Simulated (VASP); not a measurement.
Here is a VASP 6.6.1 calculation.

The input INCAR:

```
SYSTEM = CoO
PREC = Accurate
ENCUT = 700
EDIFF = 1E-6
ISMEAR = -1
SIGMA = 0.05
LREAL = .FALSE.
LASPH = .TRUE.
NELM = 120
ALGO = Normal
ISIF = 2
LWAVE = .FALSE.
LCHARG = .FALSE.
GGA = PE
NBANDS = 18
GGA_COMPAT = .FALSE.
```

KPOINTS

```
regular mesh
0
G
  10 10 10
  0 0 0
```

Contents of POSCAR:

```
CoO
1.0
    1.6022198417      0.9250420569      2.5664708903
   -1.6022198417      0.9250420569      2.5664708903
    0.0000000000     -1.8500841138      2.5664708903
Co O
1 1
Direct
    0.9989783200      0.9989783200      0.9989783200
    0.7510210300      0.7510210300      0.7510210300
```

Potentials or basis: VASP PAW PBE potentials, release 64 (Co_sv, O).

Command:

```console
$ cat potpaw_PBE.64/Co_sv/POTCAR potpaw_PBE.64/O/POTCAR > POTCAR
$ mpirun -np 1 vasp_std > vasp.out
```

**Question.** What does it give for the band gap on the k mesh?

**Answer.** Zero (an odd number of electrons rules out a gap without spin polarisation).

**Question.** What does it give for the pressure?

**Answer.** -14.8 GPa.

Forces in eV/Å, atoms in the order of the input:
```
Co   0.000  0.000  0.200
O    0.000  0.000 -0.200
```

Caveat: the cell stands under tension; an odd number of electrons without spin polarisation forces a metal; a magnetic or distorted state may lie lower; the run has no spin polarisation; semilocal functionals often make such compounds metallic where correlation or magnetic order opens a gap, which also shifts bond lengths. With open d or f shells a metallic result of PBE can be an artefact of self-interaction; +U or a hybrid may open a gap.

The PBE single point behind this (2 atoms in its input) needed 35 s of wall time on one MPI rank of Intel Xeon 6975P-C (Granite Rapids). The host was shared, so the time is rough.
